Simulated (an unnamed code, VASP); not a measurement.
**SnO: VASP beside the unnamed code**

Contents of POSCAR:

```
SnO
1.0
    3.7925885396      0.0000000000      0.0000000000
    0.0000000000      3.7925885396      0.0000000000
    0.0000000000      0.0000000000      4.7583853065
Sn O
2 2
Direct
    0.0000000000      0.5000000000      0.2410331417
    0.5000000000      0.0000000000      0.7589668583
    0.5000000000      0.5000000000      0.0000000000
    0.0000000000      0.0000000000      0.0000000000
```

Contents of INCAR.step1:

```
SYSTEM = SnO
  PREC = Accurate
  ENCUT = 520
  ISMEAR = -1
  SIGMA = 0.02
  LREAL = .False.
  LASPH = .True.
  NELM = 60
  NBANDS = 28
  GGA = PE
  ALGO = Normal
  EDIFF = 1E-4
  LWAVE = .True.
  LCHARG = .False.
```

The input INCAR.step2:

```
SYSTEM = SnO
  PREC = Accurate
  ENCUT = 520
  EDIFF = 1E-6
  ISMEAR = -1
  SIGMA = 0.02
  LREAL = .False.
  LASPH = .True.
  NELM = 60
  ALGO = Normal
  ISIF = 2
  LWAVE = .False.
  LCHARG = .True.
  METAGGA = R2SCAN
  LMIXTAU = .True.
  LELF = .True.
  LVHAR = .True.
  NBANDS = 28
  ISTART = 1
```

KPOINTS

```
regular mesh
0
Gamma
  6 6 6
  0 0 0
```

Input for the unnamed code:

```yaml
crystal:
  lattice:
    - [3.7925885396, 0.0, 0.0]
    - [0.0, 3.7925885396, 0.0]
    - [0.0, 0.0, 4.7583853065]
  atoms:
    - { symbol: Sn, position: [0.0, 0.5, 0.2410331417] }
    - { symbol: Sn, position: [0.5, 0.0, 0.7589668583] }
    - { symbol: O, position: [0.5, 0.5, 0.0] }
    - { symbol: O, position: [0.0, 0.0, 0.0] }
kpoints:
  mp_grid: { grid: [6, 6, 6] }
  band_path:
    path:
      - [0.0, 0.0, 0.0]
      - [0.0, 0.5, 0.0]
      - [0.5, 0.5, 0.0]
      - [0.0, 0.0, 0.5]
      - [0.0, 0.5, 0.5]
      - [0.5, 0.5, 0.5]
      - [0.05, 0.05, 0.0]
    npoints: 1
hamiltonian:
  xc: r2scan
scf:
  occupations: { method: fermi_dirac, width: 0.02 }
  n_extra_bands: 5
output:
  forces: true
  stress: true
  eigenvalues: true
```

Alike in both runs: task single point; functional r2SCAN; k mesh 6 × 6 × 6; occupations fermi-dirac, width 0.02 eV; no spin polarisation.

```csv
,VASP,unnamed code
version,VASP 6.6.1,unnamed code
potentials or method,"VASP PAW PBE potentials, release 64 (Sn_d, O)","plane waves, PAW"
plane-wave cutoff (eV),520,500
valence electrons in the cell,40,40
```

VASP gave:

| Property | Result |
| --- | --- |
| pressure (GPa) | 1.8 |
| rms of the force components (eV/Å) | 0.049 |

Task: Estimate the unnamed code's values.

Result: Pressure (GPa): 1.2; rms of the force components (eV/Å): 0.011.

VASP's potentials were made for PBE, not for r2SCAN. Atom by atom the forces differ by 0.059 eV/Å (rms over components). With one functional, cell and mesh, what is left measures potentials, basis and numerics.

Run times:

- unnamed code: 4.6 s of wall time on 2 threads of an AMD EPYC 7R13 (Zen 3), started by `dft run input.yaml --threads 2 --pin off --max-ram 29491MiB --backend cpu --events-out ev --progress --plain --runs-dir out`.

Each time is that of a single run on a shared host, so it is rough. A time includes anything else that the run computed. The unnamed code was a development build. These times show the scale of the cost.
